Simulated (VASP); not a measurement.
# HPt12 in VASP: single point with PBE+D3(BJ)

Aim: the single point of HPt12 with PBE+D3(BJ).

Everything below comes from runs of VASP 6.6.1. Logs are shortened: lines on timing, memory, paths and dates and some standing lists are left out, and cuts for length are marked.

### 1 The cell of the first run

The cell holds a slab with vacuum, 13 atoms: a = 5.556 Å, b = 5.556 Å, c = 22.536 Å, α = 90.00°, β = 90.00°, γ = 120.00°.

### 2 Single point, PBE+D3(BJ), collinear spin

INCAR

```
SYSTEM = HPt12
  PREC = Accurate
  ENCUT = 520
  EDIFF = 1E-6
  ISMEAR = 0
  SIGMA = 0.1
  LREAL = .False.
  LASPH = .True.
  NELM = 150
  ALGO = Normal
  ISIF = 2
  LWAVE = .False.
  LCHARG = .False.
  ISPIN = 2
  MAGMOM = 0 0 0 0 0 0 0 0 0 0 0 0 1
  LORBIT = 11
  LMAXMIX = 4
  LDIPOL = .True.
  IDIPOL = 3
  DIPOL = 0.5 0.5 0.471
  GGA = PE
  IVDW = 12
  NBANDS = 76
```

KPOINTS

```
regular mesh
0
Gamma
  4 4 1
  0 0 0
```

POSCAR

```
HPt12
1.0
    5.5557316926      0.0000000000      0.0000000000
   -2.7778658463      4.8114047824      0.0000000000
    0.0000000000      0.0000000000     22.5362359316
Pt H
12 1
Direct
    0.3333333333      0.1666666667      0.3549838591
    0.3333333333      0.6666666667      0.3549838591
    0.8333333333      0.1666666667      0.3549838591
    0.8333333333      0.6666666667      0.3549838591
    0.6663322127      0.3326644255      0.4577928360
    0.6663322127      0.8336677873      0.4577928360
    0.1666666667      0.3333333333      0.4570761612
    0.1673355745      0.8336677873      0.4577928360
   -0.0001437585      0.5001437585      0.5589868580
   -0.0001437585     -0.0002875170      0.5589868580
    0.5002875170      0.5001437585      0.5589868580
    0.5000000000      0.0000000000      0.5639964871
    0.5000000000      0.0000000000      0.6328668695
```

Potentials or basis: VASP PAW PBE potentials, release 64 (Pt, H).

Run with:

```
cat potpaw_PBE.64/Pt/POTCAR potpaw_PBE.64/H/POTCAR > POTCAR
mpirun -np 1 vasp_std > vasp.out
```

OUTCAR:

```text
SYSTEM = HPt12
   PREC = Accurate
   ENCUT = 520
   EDIFF = 1E-6
   ISMEAR = 0
   LREAL = .False.
   LASPH = .True.
   NELM = 150
   ISIF = 2
   ISPIN = 2
   LORBIT = 11
   GGA = PE
   IVDW = 12
 IVDW          = 12

 ion  position               nearest neighbor table
   1  0.333  0.167  0.355-   2 2.78   4 2.78   2 2.78   4 2.78   3 2.78   3 2.78   7 2.80   8 2.82
                             5 2.82
   2  0.333  0.667  0.355-   1 2.78   3 2.78   1 2.78   3 2.78   4 2.78   4 2.78   7 2.80   8 2.82
                             6 2.82
   3  0.833  0.167  0.355-   2 2.78   4 2.78   4 2.78   2 2.78   1 2.78   1 2.78   7 2.80   6 2.82
                             5 2.82
   4  0.833  0.667  0.355-   1 2.78   3 2.78   3 2.78   1 2.78   2 2.78   2 2.78   5 2.82   6 2.82
                             8 2.82
   5  0.666  0.333  0.458-   6 2.77   8 2.77   7 2.78   7 2.78   6 2.78   8 2.78  11 2.79   9 2.79
                             3 2.82   1 2.82   4 2.82  12 2.88
   6  0.666  0.834  0.458-   5 2.77   8 2.77   7 2.78   7 2.78   5 2.78   8 2.78  11 2.79  10 2.79
                             3 2.82   2 2.82   4 2.82  12 2.88
   7  0.167  0.333  0.457-   8 2.78   5 2.78   6 2.78   6 2.78   8 2.78   5 2.78  10 2.80  11 2.80
                             9 2.80   1 2.80   2 2.80   3 2.80
   8  0.167  0.834  0.458-   5 2.77   6 2.77   7 2.78   7 2.78   5 2.78   6 2.78  10 2.79   9 2.79
                             1 2.82   2 2.82   4 2.82  12 2.88
   9  1.000  0.500  0.559-  10 2.78  11 2.78  12 2.78  12 2.78  10 2.78  11 2.78   8 2.79   5 2.79
                             7 2.80
  10  1.000  1.000  0.559-   9 2.78  11 2.78  12 2.78  12 2.78   9 2.78  11 2.78   8 2.79   6 2.79
                             7 2.80
  11  0.500  0.500  0.559-  10 2.78   9 2.78  12 2.78  12 2.78  10 2.78   9 2.78   5 2.79   6 2.79
                             7 2.80
  12  0.500  0.000  0.564-  13 1.55  11 2.78   9 2.78   9 2.78  11 2.78  10 2.78  10 2.78   6 2.88
                             5 2.88   8 2.88
  13  0.500  0.000  0.633-  12 1.55

  LATTYP: Found a hexagonal cell.
 ALAT       =     5.5557316926
 C/A-ratio  =     4.0563938611

  Lattice vectors:

 A1 = (   5.5557316926,   0.0000000000,   0.0000000000)
 A2 = (  -2.7778658463,   4.8114047824,   0.0000000000)
 A3 = (   0.0000000000,   0.0000000000,  22.5362359316)

Analysis of symmetry for initial positions (statically):
=====================================================================
 Subroutine PRICEL returns:
 Original cell was already a primitive cell.

 Routine SETGRP: Setting up the symmetry group for a
 hexagonal supercell.

 Subroutine GETGRP returns: Found  6 space group operations
 (whereof  2 operations were pure point group operations)
 out of a pool of 24 trial point group operations.

The static configuration has the point symmetry C_1h.
 The point group associated with its full space group is C_3v.

Analysis of symmetry for dynamics (positions and initial velocities):
=====================================================================
 Subroutine PRICEL returns:
 Original cell was already a primitive cell.

 Routine SETGRP: Setting up the symmetry group for a
 hexagonal supercell.

 Subroutine GETGRP returns: Found  6 space group operations
 (whereof  2 operations were pure point group operations)
 out of a pool of 24 trial point group operations.

The dynamic configuration has the point symmetry C_1h.
 The point group associated with its full space group is C_3v.

Analysis of structural, dynamic, and magnetic symmetry:
=====================================================================
 Subroutine PRICEL returns:
 Original cell was already a primitive cell.

 Routine SETGRP: Setting up the symmetry group for a
 hexagonal supercell.

 Subroutine GETGRP returns: Found  6 space group operations
 (whereof  2 operations were pure point group operations)
 out of a pool of 24 trial point group operations.

The overall configuration has the point symmetry C_1h.
 The point group associated with its full space group is C_3v.

 Subroutine INISYM returns: Found  6 space group operations
 (whereof  2 operations are pure point group operations),
 and found     1 'primitive' translations

----------------------------------------------------------------------------------------

[... 104 lines left out ...]
   NELECT =     121.0000    total number of electrons
   NUPDOWN=      -1.0000    fix difference up-down
   EMIN   =  10.00;   EMAX   =-10.00  energy-range for DOS
   EFERMI =   0.00;   METHOD = LEGACY
   ISMEAR =     0;   SIGMA  =   0.10  broadening in eV -4-tet -1-fermi 0-gaus
   EFERMI_NEDOS =   21; number of points for ismear=-14 and -15
   IALGO  =     38    algorithm
   IMIX   =      4    mixing-type and parameters
     AMIX     =   0.40;   BMIX     =  1.00
     AMIX_MAG =   1.60;   BMIX_MAG =  1.00
  volume/ion in A,a.u.               =      46.34       312.71
  Fermi-wavevector in a.u.,A,eV,Ry     =   0.958749  1.811774 12.506481  0.919200
  Thomas-Fermi vector in A             =   2.087884
   LORBIT       =     11    0 simple, 1 ext, 2 COOP (PROOUT), +10 PAW based schemes
   GGA     = PE    functional components
   LHFCALC =     F    Hartree Fock is set to
   AEXX    =    0.0000 exact exchange contribution
   IVDW    =    12    specifies the selected vdW correction
   LEPSILON=     F    determine dielectric tensor
   LRPA    =     F    only Hartree local field effects (RPA)
 spin polarized calculation
 Gauss-broadening in eV      SIGMA  =   0.10
  energy-cutoff  :      520.00
  volume of cell :      602.41
 maximum number of plane-waves:     16253
 NGX is ok and might be reduce to    42

 dipolmoment           0.000000      0.000000      0.213366 electrons x Angstroem

 number of electron     121.0000009 magnetization       0.0000449

 dipolmoment           0.000000      0.000000     -0.032054 electrons x Angstroem

 Free energy of the ion-electron system (eV)
  ---------------------------------------------------
  ext. energy  EPLUGINS =         0.00000000
  ---------------------------------------------------
  free energy    TOTEN  =       -71.98245631 eV

  energy without entropy =      -71.86434949  energy(sigma->0) =      -71.92340290

 E-fermi :  -0.5356     XC(G=0):  -4.9427

 val. band max:       -0.5733930186   @ k =   0.2500  -0.0000   0.0000
 cond. band min:      -0.5317424893   @ k =   0.2500  -0.0000   0.0000
 fundamental gap:      0.0416505293
 Fermi energy:        -0.5355612940

 spin component 1

 k-point     1 :       0.0000    0.0000    0.0000
  band No.  band energies     occupation
      1      -9.5916      1.00000
      2      -7.9455      1.00000
      3      -7.3830      1.00000
      4      -6.9844      1.00000
      5      -6.9148      1.00000
      6      -6.9148      1.00000
[... 289 lines left out ...]
     71       4.0259      0.00000
     72       4.1009      0.00000
 Fermi energy:        -0.5355612940

 spin component 2

 k-point     1 :       0.0000    0.0000    0.0000
  band No.  band energies     occupation
      1      -9.5916      1.00000
      2      -7.9455      1.00000
      3      -7.3830      1.00000
      4      -6.9844      1.00000
      5      -6.9148      1.00000
      6      -6.9148      1.00000
[... 289 lines left out ...]
     71       4.0259      0.00000
     72       4.1009      0.00000
 [bands above 72 left out]

------------------------ aborting loop because EDIFF is reached ----------------------------------------

 vacuum level on the upper side and lower side of the slab       (xc-potential included)        -0.227        -0.005

 Edisp (eV)   -6.20698

 E8    (eV) :    -2.9591

  FORCE on cell =-STRESS in cart. coord.  units (eV):
  Direction    XX          YY          ZZ          XY          YZ          ZX
  --------------------------------------------------------------------------------------
  -------------------------------------------------------------------------------------
  Total     -17.51555   -17.51555    -0.68267    -0.00000    -0.00000     0.00000
  in kB     -46.58433   -46.58433    -1.81564    -0.00000    -0.00000     0.00000
  external pressure =      -31.66 kB  Pullay stress =        0.00 kB

 VOLUME and BASIS-vectors are now :
 -----------------------------------------------------------------------------
  energy-cutoff  :      520.00
  volume of cell :      602.41
      direct lattice vectors                 reciprocal lattice vectors
     5.555731693  0.000000000  0.000000000     0.179994293  0.103919754  0.000000000
    -2.777865846  4.811404782  0.000000000     0.000000000  0.207839507  0.000000000
     0.000000000  0.000000000 22.536235932     0.000000000  0.000000000  0.044372982

 POSITION                                       TOTAL-FORCE (eV/Angst)
 -----------------------------------------------------------------------------------
      1.38893      0.80190      8.00000         0.050439     -0.029121      0.127118
     -0.00000      3.20760      8.00000         0.000000      0.058242      0.127118
      4.16680      0.80190      8.00000        -0.050439     -0.029121      0.127118
      2.77787      3.20760      8.00000        -0.000000      0.000000     -0.241732
      2.77787      1.60058     10.31693        -0.000000      0.003410     -0.022598
      1.38615      4.01111     10.31693         0.002953     -0.001705     -0.022598
      0.00000      1.60380     10.30078        -0.000000      0.000000      0.008807
     -1.38615      4.01111     10.31693        -0.002953     -0.001705     -0.022598
      4.16560      2.40639     12.59746         0.006706     -0.003872     -0.022715
      2.77787      4.81002     12.59746        -0.000000      0.007743     -0.022715
      1.39013      2.40639     12.59746        -0.006706     -0.003872     -0.022715
      2.77787      0.00000     12.71036        -0.000000      0.000000     -0.032879
      2.77787      0.00000     14.26244        -0.000000      0.000000      0.020386
 -----------------------------------------------------------------------------------
    total drift:                                0.000000     -0.000000     -0.000461

  FREE ENERGIE OF THE ION-ELECTRON SYSTEM (eV)
  ---------------------------------------------------
  free  energy   TOTEN  =       -78.1894398158 eV

  energy  without entropy=      -78.0713329916  energy(sigma->0) =      -78.13038640

 vacuum level on the upper side and lower side of the slab         4.774         4.993

 total charge

# of ion       s       p       d       tot
------------------------------------------
    1        0.627   0.454   8.007   9.089
    2        0.627   0.454   8.007   9.089
    3        0.627   0.454   8.007   9.089
    4        0.631   0.445   8.022   9.098
    5        0.613   0.565   8.034   9.212
    6        0.613   0.565   8.034   9.212
    7        0.612   0.571   8.028   9.212
    8        0.613   0.565   8.034   9.212
    9        0.628   0.459   8.017   9.103
   10        0.628   0.459   8.017   9.103
   11        0.628   0.459   8.017   9.103
   12        0.698   0.603   8.010   9.311
   13        0.514   0.027   0.000   0.541
--------------------------------------------------
tot          8.058   6.082  96.233 110.373

 magnetization (x)

# of ion       s       p       d       tot
------------------------------------------
    1        0.000   0.000  -0.000  -0.000
    2        0.000   0.000  -0.000  -0.000
    3        0.000   0.000  -0.000  -0.000
    4        0.000  -0.000  -0.000  -0.000
    5        0.000  -0.000   0.000   0.000
    6        0.000  -0.000   0.000   0.000
    7        0.000  -0.000   0.000   0.000
    8        0.000  -0.000   0.000   0.000
    9        0.000  -0.000   0.000   0.000
   10        0.000  -0.000   0.000   0.000
   11        0.000  -0.000   0.000   0.000
   12        0.000   0.000   0.000   0.000
   13       -0.000  -0.000   0.000  -0.000
--------------------------------------------------
tot          0.000  -0.000   0.000   0.000
```

It took 30 min on 1 thread of Intel Xeon (Emerald Rapids), shared host; peak memory 0.99 GiB.

Results:

```yaml
Free_energy: -78.1894 eV
Largest_force: 0.242 eV/Å
Net_moment: 0.00 μB per cell
Valence_electrons_inside_the_program's_atomic_spheres: Pt 9.09, 9.10, 9.21, 9.31 (each value once); H 0.54
Dispersion_energy_per_atom: -0.477 eV
```

Forces in eV/Å, atoms in the order of the input:
```
Pt   0.050 -0.029  0.127
Pt   0.000  0.058  0.127
Pt  -0.050 -0.029  0.127
Pt   0.000  0.000 -0.242
Pt   0.000  0.003 -0.023
Pt   0.003 -0.002 -0.023
Pt   0.000  0.000  0.009
Pt  -0.003 -0.002 -0.023
Pt   0.007 -0.004 -0.023
Pt   0.000  0.008 -0.023
Pt  -0.007 -0.004 -0.023
Pt   0.000  0.000 -0.033
H    0.000  0.000  0.020
```

Levels at points of the mesh, in eV from the Fermi level:
Spin up:
```csv
k point,band 57,band 58,band 59,band 60,band 61,band 62,band 63,band 64
"(0.00, 0.00, 0.00)",0.31,0.38,0.47,0.47,0.53,0.60,0.60,0.60
"(0.50, 0.00, 0.00)",-0.74,-0.62,-0.34,-0.15,-0.07,0.03,0.22,0.30
```
Spin down:
```tsv
k point	band 57	band 58	band 59	band 60	band 61	band 62	band 63	band 64
(0.00, 0.00, 0.00)	0.31	0.38	0.47	0.47	0.53	0.60	0.60	0.60
(0.50, 0.00, 0.00)	-0.74	-0.62	-0.34	-0.15	-0.07	0.03	0.22	0.30
```

Caveat: spin-orbit coupling is left out, which moves the levels of the heavy elements.
